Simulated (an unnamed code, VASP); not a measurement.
## Two plane-wave programs on Pd

```
CELL_PARAMETERS angstrom
0.00000 1.91937 1.91937
1.91937 0.00000 1.91937
1.91937 1.91937 0.00000
ATOMIC_POSITIONS crystal
Pd 0.00000 0.00000 0.00000
```

Alike in both runs: task relaxation of cell and atoms; functional LDA; k mesh 18 × 18 × 18; occupations fermi-dirac, width 0.15 eV; no spin polarisation.

```csv
,VASP,unnamed code
version,VASP 6.6.1,unnamed code
potentials or method,"VASP PAW LDA potentials, release 64 (Pd), cutoff 600 eV","scalar-relativistic, plane waves, PAW"
valence electrons in the cell,10,18
```

```csv
,VASP,unnamed code,unnamed code less VASP
"gap on the k mesh at the Fermi level, each at its own relaxed structure (eV)",none,none,-
relaxed volume (Å³/atom),14.21,14.19,-0.017
relaxed cell length with the largest relative difference (Å),2.719,2.718,-0.0011
```

LDA's correlation is that of Perdew and Zunger in VASP and of Perdew and Wang (1992) in the unnamed code. A gap of «none» marks a metal or a gap that the smearing closes. VASP's potentials hold 10 valence electrons a cell and the unnamed code's 18, so a difference there can come from the potentials and not from the codes.

Time and hardware:

|  | VASP | unnamed code |
| --- | --- | --- |
| wall time | not given | 2.5 s |
| run on | 1 core | 4 threads |
| processor | AMD EPYC 7R43 (Zen 3) | Intel Xeon Platinum 8559C (Emerald Rapids) |
| launch command | `mpirun -np 1 vasp_std > vasp.out` | `dft run input.yaml --threads 4 --pin off --max-ram 10240MiB --backend cpu --events-out ev --progress --plain --runs-dir out` |

Each time is that of a single run on a shared host, so it is rough. The unnamed code's time covers its whole relaxation, of 4 steps. The unnamed code was a development build.
